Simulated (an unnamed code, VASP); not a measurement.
# TaS2 in VASP and in the unnamed code

```
S Ta
1.0
     3.37514    0.00000    0.00000
    -1.68757    2.92296    0.00000
     0.00000    0.00000   21.32000
S Ta
2 1
Direct
  0.66667 0.33333 0.35354
  0.66667 0.33333 0.49860
  0.33333 0.66667 0.42608
```

Alike in both runs: task single point; functional PBE; dispersion D3(BJ); k mesh 12 × 12 × 1; occupations gaussian, width 0.04 eV; no spin polarisation.

|  | VASP | unnamed code |
| --- | --- | --- |
| version | VASP 6.6.1 | unnamed code |
| potentials or method | VASP PAW PBE potentials, release 64 (S, Ta_pv) | scalar-relativistic, plane waves, PAW |
| plane-wave cutoff (eV) | 400 | 420 |
| valence electrons in the cell | 23 | 25 |

VASP gave:

```
gap on the k mesh at the Fermi level (eV) : none
rms of the force components (eV/Å)        : 0.016
```

Question: Estimate the unnamed code's values.

Answer: gap on the k mesh at the Fermi level (eV): none; rms of the force components (eV/Å): 0.013.

A gap of «none» marks a metal or a gap that the smearing closes. VASP's potentials hold 23 valence electrons a cell and the unnamed code's 25, so a difference there can come from the potentials and not from the codes. The unnamed code's warnings: xc potential rough in thin density.

Spin-orbit coupling is off throughout.

How long it took:

|  | VASP | unnamed code |
| --- | --- | --- |
| wall time | not given | 5 s |
| run on | 1 core | 2 threads |
| processor | Intel Xeon 8481C | Arm Neoverse V2 |
| launch command | `mpirun -np 1 vasp_std > vasp.out` | `dft run input.yaml --threads 2 --pin off --max-ram 5120MiB --backend cpu --events-out ev --progress --plain --runs-dir out` |

Each time is that of a single run on a shared host, so it is rough. A run may also have computed things that aren't shown. The unnamed code was a development build.
